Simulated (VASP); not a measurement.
# WS2 (P6_3/mmc) in VASP: a series of runs

Runs on WS2. Level: PBE+D3(BJ). Tasks: single point, relaxation of cell and atoms.

All numbers are computed with VASP 6.6.1; they aren't measurements. Logs are shortened: lines on timing, memory, paths and dates and some standing lists are left out, and cuts for length are marked.

## 1. The cell of the first run

The structure is hexagonal, space group P6_3/mmc (No. 194). The conventional cell has a = 3.154 Å, b = 3.154 Å, c = 12.141 Å, α = 90.00°, β = 90.00°, γ = 120.00°. Within 3.2 Å of W (site symmetry -6m2) lie 6 S at 2.41 Å and 6 W at 3.15 Å. S (site symmetry 3m) has 3 W at 2.41 Å and 7 S at 3.15 Å within 3.2 Å.

## 2. Single point, PBE+D3(BJ)

INCAR reads:

```
SYSTEM = WS2
PREC     = Accurate       ! precision mode
ENCUT    = 520            ! plane-wave cutoff, eV
EDIFF    = 1E-7           ! SCF threshold, eV
ISMEAR   = 0              ! smearing method
SIGMA    = 0.01           ! smearing width, eV
LREAL    = .False.        ! projectors in reciprocal space
LASPH    = .True.         ! aspherical terms in the spheres
NELM     = 100            ! most SCF steps
ALGO     = Normal         ! electronic algorithm
ISIF     = 2              ! what is computed and relaxed
LWAVE    = .False.        ! write WAVECAR
LCHARG   = .True.         ! write CHGCAR
GGA      = PE             ! functional
IVDW     = 12             ! dispersion correction
LELF     = .True.         ! ELF
LVHAR    = .True.       
NBANDS   = 35             ! bands
```

KPOINTS reads:

```
regular mesh
0
Gamma
  12 12 3
  0 0 0
```

POSCAR reads:

```
WS2
1.0
    3.1540936466      0.0000000000      0.0000000000
   -1.5770468233      2.7315252239      0.0000000000
    0.0000000000      0.0000000000     12.1409073931
W S
2 4
Direct
    0.3333333333      0.6666666667      0.2500000000
    0.6666666667      0.3333333333      0.7500000000
    0.3333333333      0.6666666667      0.6202953640
    0.6666666667      0.3333333333      0.1202953640
    0.3333333333      0.6666666667      0.8797046360
    0.6666666667      0.3333333333      0.3797046360
```

Potentials or basis: VASP PAW PBE potentials, release 64 (W_sv, S).

On the command line:

```console
$ cat potpaw_PBE.64/W_sv/POTCAR potpaw_PBE.64/S/POTCAR > POTCAR
$ mpirun -np 1 vasp_std > vasp.out
```

OUTCAR:

```text
SYSTEM = WS2
   PREC = Accurate
   ENCUT = 520
   EDIFF = 1E-7
   ISMEAR = 0
   LREAL = .False.
   LASPH = .True.
   NELM = 100
   ISIF = 2
   GGA = PE
   IVDW = 12
 IVDW          = 12

 ion  position               nearest neighbor table
   1  0.333  0.667  0.250-   4 2.41   6 2.41   4 2.41   6 2.41   4 2.41   6 2.41
   2  0.667  0.333  0.750-   3 2.41   5 2.41   3 2.41   5 2.41   3 2.41   5 2.41
   3  0.333  0.667  0.620-   2 2.41   2 2.41   2 2.41
   4  0.667  0.333  0.120-   1 2.41   1 2.41   1 2.41
   5  0.333  0.667  0.880-   2 2.41   2 2.41   2 2.41
   6  0.667  0.333  0.380-   1 2.41   1 2.41   1 2.41

  LATTYP: Found a hexagonal cell.
 ALAT       =     3.1540936466
 C/A-ratio  =     3.8492539390

  Lattice vectors:

 A1 = (   3.1540936466,   0.0000000000,   0.0000000000)
 A2 = (  -1.5770468233,   2.7315252239,   0.0000000000)
 A3 = (   0.0000000000,   0.0000000000,  12.1409073931)

Analysis of symmetry for initial positions (statically):
=====================================================================
 Subroutine PRICEL returns:
 Original cell was already a primitive cell.

 Routine SETGRP: Setting up the symmetry group for a
 hexagonal supercell.

 Subroutine GETGRP returns: Found 24 space group operations
 (whereof 12 operations were pure point group operations)
 out of a pool of 24 trial point group operations.

The static configuration has the point symmetry D_3d.
 The point group associated with its full space group is D_6h.

Analysis of symmetry for dynamics (positions and initial velocities):
=====================================================================
 Subroutine PRICEL returns:
 Original cell was already a primitive cell.

 Routine SETGRP: Setting up the symmetry group for a
 hexagonal supercell.

 Subroutine GETGRP returns: Found 24 space group operations
 (whereof 12 operations were pure point group operations)
 out of a pool of 24 trial point group operations.

The dynamic configuration has the point symmetry D_3d.
 The point group associated with its full space group is D_6h.

 Subroutine INISYM returns: Found 24 space group operations
 (whereof 12 operations are pure point group operations),
 and found     1 'primitive' translations

----------------------------------------------------------------------------------------

                                     Primitive cell

  volume of cell :     104.5998

  direct lattice vectors                    reciprocal lattice vectors
     3.154093647  0.000000000  0.000000000     0.317048291  0.183047916  0.000000000
    -1.577046823  2.731525224  0.000000000     0.000000000  0.366095832  0.000000000
     0.000000000  0.000000000 12.140907393     0.000000000  0.000000000  0.082366167

  length of vectors
     3.154093647  3.154093647 12.140907393     0.366095832  0.366095832  0.082366167

  position of ions in fractional coordinates (direct lattice)
     0.333333333  0.666666667  0.250000000
     0.666666667  0.333333333  0.750000000
     0.333333333  0.666666667  0.620295364
     0.666666667  0.333333333  0.120295364
     0.333333333  0.666666667  0.879704636
     0.666666667  0.333333333  0.379704636

  ion indices of the primitive-cell ions
   primitive index   ion index
                 1           1
                 2           2
                 3           3
                 4           4
                 5           5
                 6           6

----------------------------------------------------------------------------------------

 KPOINTS: regular mesh

Automatic generation of k-mesh.
 Grid dimensions read from file:
 generate k-points for:   12   12    3

 Generating k-lattice:

  Cartesian coordinates                     Fractional coordinates (reciprocal lattice)
     0.026420691  0.015253993  0.000000000     0.083333333  0.000000000  0.000000000
     0.000000000  0.030507986  0.000000000     0.000000000  0.083333333  0.000000000
     0.000000000  0.000000000  0.027455389     0.000000000  0.000000000  0.333333333

  Length of vectors
     0.030507986  0.030507986  0.027455389

  Shift w.r.t. Gamma in fractional coordinates (k-lattice)
     0.000000000  0.000000000  0.000000000

 Subroutine IBZKPT returns following result:
 ===========================================

 Found     38 irreducible k-points:

 Following reciprocal coordinates:
            Coordinates               Weight
  0.000000  0.000000  0.000000      1.000000
  0.083333  0.000000  0.000000      6.000000
  0.166667  0.000000  0.000000      6.000000
  0.250000 -0.000000  0.000000      6.000000
  0.333333 -0.000000  0.000000      6.000000
  0.416667 -0.000000  0.000000      6.000000
[... 16 lines left out ...]
  0.250000 -0.000000  0.333333     12.000000
  0.333333 -0.000000  0.333333     12.000000
 [... further k-points ...]
   k-points           NKPTS =     38   k-points in BZ     NKDIM =     38   number of bands    NBANDS=     35
   number of dos      NEDOS =    301   number of ions     NIONS =      6
   total plane-waves  NPLWV =  51840
   dimension x,y,z NGX =    24 NGY =   24 NGZ =   90
   dimension x,y,z NGXF=    48 NGYF=   48 NGZF=  180
   ions per type =               2   4
   NGX,Y,Z   is equivalent  to a cutoff of  12.65, 12.65, 12.32 a.u.
   NGXF,Y,Z  is equivalent  to a cutoff of  25.30, 25.30, 24.65 a.u.
 SYSTEM =  WS2
   PREC   = accura    normal or accurate (medium, high low for compatibility)
   ISTART =      0    job   : 0-new  1-cont  2-samecut
   ICHARG =      2    charge: 1-file 2-atom 10-const
   ISPIN  =      1    spin polarized calculation?
   LNONCOLLINEAR =      F non collinear calculations
   LSORBIT =      F    spin-orbit coupling
   LASPH  =      T    aspherical Exc in radial PAW
   ENCUT  =  520.0 eV  38.22 Ry    6.18 a.u.   5.86  5.86 22.57*2*pi/ulx,y,z
   NELM   =    100;   NELMIN=  2; NELMDL= -5     # of ELM steps
   EDIFF  = 0.1E-06   stopping-criterion for ELM
   LREAL  =      F    real-space projection
   EDIFFG = 0.1E-05   stopping-criterion for IOM
   NSW    =      0    number of steps for IOM
   IBRION =     -1    ionic relax: 0-MD 1-quasi-New 2-CG
   NFREE  =      0    steps in history (QN), initial steepest desc. (CG)
   ISIF   =      2    stress and relaxation
   ISYM   =      2    0-nonsym 1-usesym 2-fastsym
   POTIM  = 0.5000    time-step for ionic-motion
   TEBEG  =    0.0;   TEEND  =   0.0 temperature during run
   PSTRESS=    0.0 pullay stress
   NELECT =      52.0000    total number of electrons
   NUPDOWN=      -1.0000    fix difference up-down
   EMIN   =  10.00;   EMAX   =-10.00  energy-range for DOS
   EFERMI =   0.00;   METHOD = LEGACY
   ISMEAR =     0;   SIGMA  =   0.01  broadening in eV -4-tet -1-fermi 0-gaus
   EFERMI_NEDOS =   21; number of points for ismear=-14 and -15
   IALGO  =     38    algorithm
   IMIX   =      4    mixing-type and parameters
     AMIX     =   0.40;   BMIX     =  1.00
     AMIX_MAG =   1.60;   BMIX_MAG =  1.00
  volume/ion in A,a.u.               =      17.43       117.65
  Fermi-wavevector in a.u.,A,eV,Ry     =   1.296878  2.450743 22.883521  1.681891
  Thomas-Fermi vector in A             =   2.428306
   LORBIT       =      0    0 simple, 1 ext, 2 COOP (PROOUT), +10 PAW based schemes
   GGA     = PE    functional components
   LHFCALC =     F    Hartree Fock is set to
   AEXX    =    0.0000 exact exchange contribution
   IVDW    =    12    specifies the selected vdW correction
   LEPSILON=     F    determine dielectric tensor
   LRPA    =     F    only Hartree local field effects (RPA)
 non-spin polarized calculation
 Gauss-broadening in eV      SIGMA  =   0.01
  energy-cutoff  :      520.00
  volume of cell :      104.60
 maximum number of plane-waves:      2838
 NGX is ok and might be reduce to    24
   NGX = 11   NGY = 11   NGZ = 45

 number of electron      51.9999998 magnetization

 Free energy of the ion-electron system (eV)
  ---------------------------------------------------
  ext. energy  EPLUGINS =         0.00000000
  ---------------------------------------------------
  free energy    TOTEN  =       -47.18921891 eV

  energy without entropy =      -47.18921891  energy(sigma->0) =      -47.18921891

 E-fermi :   7.9225     XC(G=0): -11.0784

 val. band max:        7.7306267064   @ k =   0.0000   0.0000   0.0000
 cond. band min:       8.6372651207   @ k =   0.1667   0.1667   0.0000
 fundamental gap:      0.9066384142
 Fermi energy:         7.9225447529

 k-point     1 :       0.0000    0.0000    0.0000
  band No.  band energies     occupation
      1     -66.9190      2.00000
      2     -66.9190      2.00000
      3     -31.1765      2.00000
      4     -31.1764      2.00000
      5     -30.9984      2.00000
      6     -30.9984      2.00000
[... 27 lines left out ...]
     34      10.2430      0.00000
     35      12.4902      0.00000

 k-point     2 :       0.0833    0.0000    0.0000
  band No.  band energies     occupation
      1     -66.9177      2.00000
      2     -66.9177      2.00000
      3     -31.1720      2.00000
      4     -31.1719      2.00000
      5     -31.0235      2.00000
      6     -31.0235      2.00000
[... 27 lines left out ...]
     34      10.2482      0.00000
     35      13.0338      0.00000

 k-point     3 :       0.1667    0.0000    0.0000
  band No.  band energies     occupation
      1     -66.9143      2.00000
      2     -66.9142      2.00000
      3     -31.1596      2.00000
      4     -31.1596      2.00000
      5     -31.0914      2.00000
      6     -31.0914      2.00000
[... 27 lines left out ...]
     34      10.7910      0.00000
     35      14.1246      0.00000
[... 723 lines left out ...]
 k-point    23 :       0.2500   -0.0000    0.3333
  band No.  band energies     occupation
      1     -66.9095      2.00000
      2     -66.9095      2.00000
      3     -31.1828      2.00000
      4     -31.1828      2.00000
      5     -31.1427      2.00000
      6     -31.1427      2.00000
[... 27 lines left out ...]
     34      11.2980      0.00000
     35      14.3592      0.00000

 k-point    24 :       0.3333   -0.0000    0.3333
  band No.  band energies     occupation
      1     -66.9048      2.00000
      2     -66.9048      2.00000
      3     -31.2729      2.00000
      4     -31.2729      2.00000
      5     -31.1257      2.00000
      6     -31.1257      2.00000
[... 27 lines left out ...]
     34      11.6859      0.00000
     35      13.4911      0.00000

 [... further k-points ...]

------------------------ aborting loop because EDIFF is reached ----------------------------------------

 Edisp (eV)   -2.61074

 E8    (eV) :    -1.0971

  FORCE on cell =-STRESS in cart. coord.  units (eV):
  Direction    XX          YY          ZZ          XY          YZ          ZX
  --------------------------------------------------------------------------------------
  -------------------------------------------------------------------------------------
  Total      -0.02484    -0.02484    -0.02731     0.00000     0.00000     0.00000
  in kB      -0.38043    -0.38043    -0.41837     0.00000     0.00000     0.00000
  external pressure =       -0.39 kB  Pullay stress =        0.00 kB

 VOLUME and BASIS-vectors are now :
 -----------------------------------------------------------------------------
  energy-cutoff  :      520.00
  volume of cell :      104.60
      direct lattice vectors                 reciprocal lattice vectors
     3.154093647  0.000000000  0.000000000     0.317048291  0.183047916  0.000000000
    -1.577046823  2.731525224  0.000000000     0.000000000  0.366095832  0.000000000
     0.000000000  0.000000000 12.140907393     0.000000000  0.000000000  0.082366167

 POSITION                                       TOTAL-FORCE (eV/Angst)
 -----------------------------------------------------------------------------------
     -0.00000      1.82102      3.03523        -0.000000      0.000000      0.000000
      1.57705      0.91051      9.10568         0.000000     -0.000000      0.000000
     -0.00000      1.82102      7.53095        -0.000000      0.000000     -0.002504
      1.57705      0.91051      1.46049         0.000000     -0.000000     -0.002504
     -0.00000      1.82102     10.68041        -0.000000      0.000000      0.002504
      1.57705      0.91051      4.60996         0.000000     -0.000000      0.002504
 -----------------------------------------------------------------------------------
    total drift:                                0.000000     -0.000000      0.000000

  FREE ENERGIE OF THE ION-ELECTRON SYSTEM (eV)
  ---------------------------------------------------
  free  energy   TOTEN  =       -49.7999579633 eV

  energy  without entropy=      -49.7999579633  energy(sigma->0) =      -49.79995796
```

It took 3.3 min on 1 thread of Intel Xeon 8259CL, shared host; peak memory 0.29 GiB.

Results:

```yaml
Free_energy: -49.8000 eV
Pressure: 0.0 GPa
Band_gap_on_the_k_mesh: 0.91 eV (least direct gap 1.83 eV)
Dispersion_energy_per_atom: -0.435 eV
```

Forces on the atoms (eV/Å):
```
W    0.000  0.000  0.000
W    0.000  0.000  0.000
S    0.000  0.000 -0.003
S    0.000  0.000 -0.003
S    0.000  0.000  0.003
S    0.000  0.000  0.003
```

Levels at points of the mesh, in eV from the valence-band top:
```
           k point  band 24  band 25  band 26  band 27  band 28  band 29
(0.00, 0.00, 0.00)    -1.42    -1.28     0.00     2.26     2.26     2.28
(0.50, 0.00, 0.00)    -1.78    -1.78    -1.56     2.29     2.34     2.55
```

Caveat: spin-orbit coupling is left out, which moves the levels of the heavy elements; an odd mesh through Γ misses points on the zone boundary, where band edges can lie.

(Part 1 of 2 ends here.)
